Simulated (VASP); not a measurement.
A run of VASP 6.6.1 is set up as follows.

Contents of INCAR:

```
SYSTEM = FeAs7O12
  PREC = Accurate
  ENCUT = 520
  EDIFF = 1E-8
  ISMEAR = -1
  SIGMA = 0.01
  LREAL = Auto
  LASPH = .True.
  NELM = 150
  ALGO = Normal
  ISIF = 2
  LWAVE = .False.
  LCHARG = .False.
  ISPIN = 2
  MAGMOM = 5 0 0 0 0 0 0 0 0 0 0 0 0 0 0 0 0 0 0 0
  LORBIT = 11
  LMAXMIX = 4
  GGA = PE
  LEFG = .True.
  NBANDS = 78
```

Contents of KPOINTS:

```
Automatic mesh
0
Gamma
  3 3 3
  0 0 0
```

Contents of POSCAR:

```
FeAs7O12
1.0
    0.0000000000      5.5736127519      5.5736127519
    5.5736127519      0.0000000000      5.5736127519
    5.5736127519      5.5736127519      0.0000000000
Fe As O
1 7 12
Direct
    0.3529114200      0.3529114200      0.3529114200
    0.3087342600      0.8970885800      0.8970885800
    0.8970885800      0.8970885800      0.3087342600
    0.8970885800      0.3087342600      0.8970885800
    0.3529114200      0.3529114200      0.9412657400
    0.3529114200      0.9412657400      0.3529114200
    0.9412657400      0.3529114200      0.3529114200
    0.8970885800      0.8970885800      0.8970885800
    0.4237480000      0.0762520000      0.4237480000
    0.1737480000      0.8262520000      0.1737480000
    0.4237480000      0.4237480000      0.0762520000
    0.0762520000      0.4237480000      0.4237480000
    0.4237480000      0.0762520000      0.0762520000
    0.0762520000      0.0762520000      0.4237480000
    0.8262520000      0.8262520000      0.1737480000
    0.1737480000      0.1737480000      0.8262520000
    0.0762520000      0.4237480000      0.0762520000
    0.8262520000      0.1737480000      0.1737480000
    0.1737480000      0.8262520000      0.8262520000
    0.8262520000      0.1737480000      0.8262520000
```

Potentials or basis: VASP PAW PBE potentials, release 64 (Fe, As, O).

The run is started by

```bash
$ cat potpaw_PBE.64/Fe/POTCAR potpaw_PBE.64/As/POTCAR potpaw_PBE.64/O/POTCAR > POTCAR
$ mpirun -np 1 vasp_std > vasp.out
```

Q: Estimate the site moments.

A: Fe +3.72; As +0.00, +0.02 (each value once); O +0.24, +0.01, +0.02, +0.00 (each value once) μB.

Q: Estimate the band gap on the k mesh.

A: 0.62 eV.

Electric field gradients, principal values (V/Å²):
```csv
atom,least,middle,greatest (by size)
1 Fe,-64.253,-64.253,128.507
2 As,126.970,128.461,-255.431
3 As,126.970,128.461,-255.431
4 As,126.970,128.461,-255.431
5 As,119.922,130.568,-250.490
6 As,119.922,130.568,-250.490
7 As,119.922,130.568,-250.490
8 As,128.932,128.932,-257.864
9 O,-24.893,-77.163,102.055
10 O,-12.186,-103.828,116.014
11 O,-24.893,-77.163,102.055
12 O,-24.893,-77.163,102.055
13 O,-17.512,-99.455,116.968
14 O,-17.512,-99.455,116.968
15 O,-15.684,-102.652,118.335
16 O,-12.186,-103.828,116.014
17 O,-17.512,-99.455,116.968
18 O,-12.186,-103.828,116.014
19 O,-15.684,-102.652,118.335
20 O,-15.684,-102.652,118.335
```

Caveat: without QUAD_EFG the Cq values of the log hold for a quadrupole moment of 1 mb, not for the nuclei.

Timing: the VASP run behind this (20 atoms in its input) took 25 min of wall time on one MPI rank of virtual AMD Turin. The host was shared with other jobs.
